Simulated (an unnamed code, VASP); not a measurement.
**Zn in VASP and in the unnamed code**

Contents of INCAR:

```
PREC = Accurate ; ENCUT = 520
EDIFF = 1E-6 ; ISMEAR = -1
SIGMA = 0.03 ; LREAL = False
LASPH = True ; NELM = 80
ALGO = Normal ; ISIF = 2
LWAVE = False ; LCHARG = False
GGA = PE ; NBANDS = 19
```

Contents of KPOINTS:

```
Automatic mesh
0
Gamma
  18 18 8
```

POSCAR

```
Zn
1.0
    2.6103991554      0.0000000000      0.0000000000
   -1.3051995777      2.2606719826      0.0000000000
    0.0000000000      0.0000000000      4.8457186040
Zn
2
Direct
    0.3333333333      0.6666666667      0.2500000000
    0.6666666667      0.3333333333      0.7500000000
```

Input for the unnamed code:

```yaml
crystal:
  lattice:
    - [2.6103991554, 0.0, 0.0]
    - [-1.3051995777, 2.2606719826, 0.0]
    - [0.0, 0.0, 4.845718604]
  atoms:
    - { symbol: Zn, position: [0.3333333333, 0.6666666667, 0.25] }
    - { symbol: Zn, position: [0.6666666667, 0.3333333333, 0.75] }
kpoints:
  mp_grid: { grid: [18, 18, 8] }
  band_path:
    path:
      - [0.0, 0.0, 0.0]
      - [0.5, 0.0, 0.0]
      - [0.3333333333, 0.3333333333, 0.0]
      - [0.0, 0.0, 0.0]
      - [0.0, 0.0, 0.5]
      - [0.5, 0.0, 0.5]
      - [0.3333333333, 0.3333333333, 0.5]
      - [0.0, 0.0, 0.5]
      - [0.5, 0.0, 0.5]
    npoints: 5
scf:
  occupations: { method: fermi_dirac, width: 0.03 }
hamiltonian:
  xc: pbe
  pseudopotentials: { kind: all_electron, lapw: { basis_error: 0.00025 } }
output:
  forces: true
  stress: true
  eigenvalues: true
```

Change from the starting cell: volume scaled by 0.94.

Alike in both runs: task single point; functional PBE; k mesh 18 × 18 × 8; occupations fermi-dirac, width 0.03 eV; no spin polarisation.

|  | VASP | unnamed code |
| --- | --- | --- |
| version | VASP 6.6.1 | unnamed code |
| potentials or method | VASP PAW PBE potentials, release 64 (Zn), cutoff 520 eV | all-electron LAPW, scalar-relativistic |

```tsv
	VASP	unnamed code	unnamed code less VASP
pressure (GPa)	5.4	4.9	-0.43
traceless stress, the component that is largest in VASP (GPa)	-0.42	-0.27	+0.155
```

The unnamed code ran all-electron here, and VASP with PAW potentials.

Cost of the runs:

- unnamed code: 51 s of wall time on 1 thread of an Arm Neoverse V1, started by `dft run input.yaml --threads 1 --pin off --max-ram 3072MiB --backend cpu --events-out ev --progress --plain --runs-dir out`.

Each run was timed once on a host shared with other jobs, which can slow it. A run may also have computed things that aren't shown. The unnamed code was a development build. These times show the scale of the cost.
